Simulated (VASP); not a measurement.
# Si12N16O (a cell with a defect) in VASP: further runs

Si12N16O (a cell with a defect) is run at these levels: PBE; tasks: single point.

Program: VASP 6.6.1. These are calculated values, not measurements. Logs are shortened: lines on timing, memory, paths and dates and some standing lists are left out, and cuts for length are marked.

## (1) The cell of the first run

The cell holds a defect, 29 atoms: a = 7.663 Å, b = 7.663 Å, c = 5.852 Å, α = 90.00°, β = 90.00°, γ = 120.00°.

## (2) Single point, PBE

INCAR

```
ALGO = Normal ; EDIFF = 1E-6
ENCUT = 520 ; GGA = PE
GGA_COMPAT = False ; ISIF = 2
ISMEAR = -1 ; ISYM = -1
LASPH = True ; LCHARG = False
LREAL = Auto ; LWAVE = False
NBANDS = 87 ; NELECT = 136.0
NELM = 120 ; PREC = Accurate
SIGMA = 0.01
```

KPOINTS

```
explicit points
1
Reciprocal
  0.25000000   0.25000000   0.25000000 1
```

POSCAR

```
Si12N16O
1.0
    7.6633883300      0.0000000000      0.0000000000
   -3.8316941700      6.6366889800      0.0000000000
    0.0000000000      0.0000000000      5.8522780000
Si N O
12 16 1
Direct
    0.2360219860      0.8332432056      0.3771649262
    0.4077412486      0.2330458764      0.1245111733
    0.8355610492      0.5967088426      0.1323925487
    0.1752384227      0.4053408270      0.3723555169
    0.5855114508      0.7597377269      0.3600240795
    0.7684182656      0.1755412983      0.1257033586
    0.2475664765      0.8258328839      0.8764352958
    0.4210953928      0.2488070490      0.6263870240
    0.8407164830      0.6430283252      0.6431915914
    0.1848169150      0.4203495159      0.8729966348
    0.6455257037      0.7905686127      0.8446580972
    0.7713672920      0.1852530688      0.6266877616
    0.3270060025      0.6669527551      0.3569485250
    0.6690972149      0.3361992715      0.1374357131
    0.9752614063      0.6825442647      0.3838539454
    0.3074073874      0.9739953190      0.1254027919
    0.6764346631      0.7009968395      0.1162234603
    0.3211183217      0.2891779328      0.3716402399
    0.0326377218      0.3272652985      0.1229336679
    0.7019501977      0.0287298381      0.3764088104
    0.3567514628      0.6767385082      0.8687992949
    0.6800223301      0.3505168024      0.6317726191
    0.9875987529      0.6412875476      0.8928665043
    0.3125720854      0.9782177558      0.6270804292
    0.6044904024      0.6353645640      0.5928992095
    0.3303524430      0.2999506239      0.8777607626
    0.0363449067      0.3347068104      0.6230768600
    0.6893839783      0.0401483331      0.8746843537
   -0.1039413687     -0.1188226542     -0.2490110689
```

Potentials or basis: VASP PAW PBE potentials, release 64 (Si, N, O).

The run is started by

```
cat potpaw_PBE.64/Si/POTCAR potpaw_PBE.64/N/POTCAR potpaw_PBE.64/O/POTCAR > POTCAR
mpirun -np 1 vasp_std > vasp.out
```

OUTCAR:

```text
EDIFF = 1E-6
   ENCUT = 520
   GGA = PE
   ISIF = 2
   ISMEAR = -1
   ISYM = -1
   LASPH = True
   LREAL = Auto
   NELECT = 136.0
   NELM = 120
   PREC = Accurate

 ion  position               nearest neighbor table
   1  0.236  0.833  0.377-  13 1.74  15 1.74  16 1.74  24 1.75   7 2.92   7 2.93   5 3.00   3 3.03
                             2 3.05   9 3.05   4 3.07   8 3.12
   2  0.408  0.233  0.125-  18 1.73  26 1.73  16 1.73  14 1.75   8 2.92   8 2.94   6 3.01   1 3.05
                             4 3.06   3 3.06   7 3.09  10 3.10
   3  0.836  0.597  0.132-  15 1.74  23 1.74  14 1.75  17 1.76   9 2.88   6 3.00   9 3.01   1 3.03
                            11 3.05   2 3.06   5 3.07   7 3.12
   4  0.175  0.405  0.372-  27 1.73  19 1.74  18 1.74  13 1.75  10 2.92  10 2.93   5 2.95   2 3.06
                             6 3.07  12 3.07   1 3.07   8 3.08
   5  0.586  0.760  0.360-  25 1.71  13 1.74  17 1.74  20 1.79  11 2.86   4 2.95   1 3.00   9 3.02
                            11 3.04   3 3.07   6 3.09
   6  0.768  0.176  0.126-  28 1.72  14 1.74  19 1.76  20 1.76  12 2.92  12 2.93   3 3.00   2 3.01
                             4 3.07  11 3.09   5 3.09  10 3.15
   7  0.248  0.826  0.876-  21 1.72  16 1.76  24 1.78  23 1.78  10 2.90   1 2.92   1 2.93   9 3.03
                             2 3.09   3 3.12
   8  0.421  0.249  0.626-  22 1.73  26 1.75  18 1.77  24 1.81   2 2.92   2 2.94  12 2.96   4 3.08
                            10 3.08   9 3.12   1 3.12
   9  0.841  0.643  0.643-  29 1.77  15 1.77  25 1.81  23 1.85  22 1.95  11 2.57   3 2.88   3 3.01
[... 8 lines left out ...]
  14  0.669  0.336  0.137-   6 1.74   2 1.75   3 1.75
  15  0.975  0.683  0.384-   1 1.74   3 1.74   9 1.77
  16  0.307  0.974  0.125-   2 1.73   1 1.74   7 1.76
  17  0.676  0.701  0.116-   5 1.74   3 1.76  11 1.79
  18  0.321  0.289  0.372-   2 1.73   4 1.74   8 1.77
[... 8 lines left out ...]
  27  0.036  0.335  0.623-   4 1.73  12 1.76  10 1.77
  28  0.689  0.040  0.875-   6 1.72  12 1.74  11 1.78
  29  0.896  0.881  0.751-   9 1.77  11 1.77

IMPORTANT INFORMATION: All symmetrisations will be switched off!
NOSYMM: (Re-)initialisation of all symmetry stuff for point group C_1.

----------------------------------------------------------------------------------------

                                     Primitive cell

  volume of cell :     297.6441

  direct lattice vectors                    reciprocal lattice vectors
     7.663388330  0.000000000  0.000000000     0.130490582  0.075338772  0.000000000
    -3.831694170  6.636688980  0.000000000     0.000000000  0.150677545  0.000000000
     0.000000000  0.000000000  5.852278000     0.000000000  0.000000000  0.170873632

  length of vectors
     7.663388330  7.663388339  5.852278000     0.150677545  0.150677545  0.170873632

  position of ions in fractional coordinates (direct lattice)
     0.236021986  0.833243206  0.377164926
     0.407741249  0.233045876  0.124511173
[... 101 lines left out ...]
   NUPDOWN=      -1.0000    fix difference up-down
   EMIN   =  10.00;   EMAX   =-10.00  energy-range for DOS
   EFERMI =   0.00;   METHOD = LEGACY
   ISMEAR =    -1;   SIGMA  =   0.01  broadening in eV -4-tet -1-fermi 0-gaus
   EFERMI_NEDOS =   21; number of points for ismear=-14 and -15
   IALGO  =     38    algorithm
   IMIX   =      4    mixing-type and parameters
     AMIX     =   0.40;   BMIX     =  1.00
     AMIX_MAG =   1.60;   BMIX_MAG =  1.00
  volume/ion in A,a.u.               =      10.26        69.26
  Fermi-wavevector in a.u.,A,eV,Ry     =   1.260923  2.382800 21.632283  1.589928
  Thomas-Fermi vector in A             =   2.394409
   LORBIT       =      0    0 simple, 1 ext, 2 COOP (PROOUT), +10 PAW based schemes
   GGA     = PE    functional components
   LHFCALC =     F    Hartree Fock is set to
   AEXX    =    0.0000 exact exchange contribution
   IVDW    =     0    specifies the selected vdW correction
   LEPSILON=     F    determine dielectric tensor
   LRPA    =     F    only Hartree local field effects (RPA)
 non-spin polarized calculation
  energy-cutoff  :      520.00
  volume of cell :      297.64
 maximum number of plane-waves:      8005
 NGX is ok and might be reduce to    56
   NGX = 29   NGY = 29   NGZ = 21

 number of electron     135.9999995 magnetization

 Free energy of the ion-electron system (eV)
  ---------------------------------------------------
  ext. energy  EPLUGINS =         0.00000000
  ---------------------------------------------------
  free energy    TOTEN  =      -217.12995830 eV

  energy without entropy =     -217.12995830  energy(sigma->0) =     -217.12995830

 E-fermi :   7.4223     XC(G=0): -11.0243

 val. band max:        7.1597969753   @ k =   0.2500   0.2500   0.2500
 cond. band min:      11.3633261394   @ k =   0.2500   0.2500   0.2500
 fundamental gap:      4.2035291641
 Fermi energy:         7.4222694977

 k-point     1 :       0.2500    0.2500    0.2500
  band No.  band energies     occupation
      1     -11.5762      2.00000
      2     -10.7349      2.00000
      3     -10.3904      2.00000
      4      -9.8666      2.00000
      5      -9.4640      2.00000
      6      -9.2181      2.00000
[... 72 lines left out ...]
     79      13.0570      0.00000
     80      13.1689      0.00000
 [bands above 80 left out]

------------------------ aborting loop because EDIFF is reached ----------------------------------------

  FORCE on cell =-STRESS in cart. coord.  units (eV):
  Direction    XX          YY          ZZ          XY          YZ          ZX
  --------------------------------------------------------------------------------------
  -------------------------------------------------------------------------------------
  Total       25.0975215     18.0129319     21.0624603     -2.2790305     -1.3065830      3.3892394
  in kB      135.0965228     96.9611467    113.3763406    -12.2677094     -7.0331576     18.2438117
  external PRESSURE =     115.1446700 kB  Pullay stress =       0.0000000 kB

 VOLUME and BASIS-vectors are now :
 -----------------------------------------------------------------------------
  energy-cutoff  :      520.00
  volume of cell :      297.64
      direct lattice vectors                 reciprocal lattice vectors
     7.663388330  0.000000000  0.000000000     0.130490582  0.075338772  0.000000000
    -3.831694170  6.636688980  0.000000000     0.000000000  0.150677545  0.000000000
     0.000000000  0.000000000  5.852278000     0.000000000  0.000000000  0.170873632

 POSITION                                       TOTAL-FORCE (eV/Angst)
 -----------------------------------------------------------------------------------
     -1.38400      5.52998      2.20727        -0.005722     -0.004706     -0.006797
      2.23172      1.54665      0.72867         0.000708     -0.005583     -0.001380
      4.11682      3.96017      0.77480        -0.004274     -0.006200      0.010477
     -0.21022      2.69012      2.17913         0.003956      0.001657     -0.000193
      1.57592      5.04214      2.10696        -0.007247      0.000840     -0.007373
      5.21607      1.16501      0.73565         0.000837      0.002411     -0.007301
[... 21 lines left out ...]
      5.12918      0.26645      5.11890         0.006161     -0.004536     -0.000301
      3.49044      5.84810      4.39500         0.032742      0.060049      0.001326
 -----------------------------------------------------------------------------------
    total drift:                               -0.008357      0.001652      0.001037

  FREE ENERGIE OF THE ION-ELECTRON SYSTEM (eV)
  ---------------------------------------------------
  free  energy   TOTEN  =      -217.1299582974 eV

  energy  without entropy=     -217.1299582974  energy(sigma->0) =     -217.12995830
```

stdout:

```text
POSCAR found type information on POSCAR SiN O
 POSCAR found :  3 types and      29 ions
 scaLAPACK will be used
 LDA part: xc-table for (Slater+PW92), standard interpolation
 POSCAR, INCAR and KPOINTS ok, starting setup
 FFT: planning ... GRIDC
 FFT: planning ... GRID_SOFT
 FFT: planning ... GRID
 WAVECAR not read
 entering main loop
 the old and the new charge density differ
 old charge density:   134.00000 new  136.00000
    0.414E+01
```

Run time: 2.6 min. Hardware: 1 thread of AMD EPYC, shared host; peak memory 0.36 GiB.

Results:

```
Free energy   : -217.1300 eV
Largest force : 0.084 eV/Å
```

Forces in eV/Å, atoms in the order of the input:
```
Si  -0.006 -0.005 -0.007
Si   0.001 -0.006 -0.001
Si  -0.004 -0.006  0.010
Si   0.004  0.002  0.000
Si  -0.007  0.001 -0.007
Si   0.001  0.002 -0.007
Si  -0.003  0.016  0.004
Si  -0.016 -0.006  0.000
Si   0.041 -0.063 -0.036
Si   0.006 -0.023 -0.001
Si  -0.062 -0.008  0.038
Si   0.013 -0.003  0.003
N   -0.003  0.005  0.001
N   -0.001  0.003 -0.002
N   -0.001  0.001 -0.001
N    0.000  0.002  0.000
N    0.000  0.005  0.000
N   -0.001  0.004  0.001
N   -0.003 -0.001  0.001
N    0.000 -0.005  0.000
N    0.003  0.004 -0.001
N    0.001  0.006  0.000
N   -0.006  0.010 -0.002
N   -0.001  0.002 -0.001
N    0.007  0.006  0.004
N   -0.001  0.001  0.004
N   -0.002 -0.002 -0.001
N    0.006 -0.005  0.000
O    0.033  0.060  0.001
```

Caveat: the cell carries a net charge on a neutralising background, which shifts energy and pressure; the cell is charged against a uniform background, so pressure and absolute levels hang on convention.

(Part 1 of 2 ends here.)
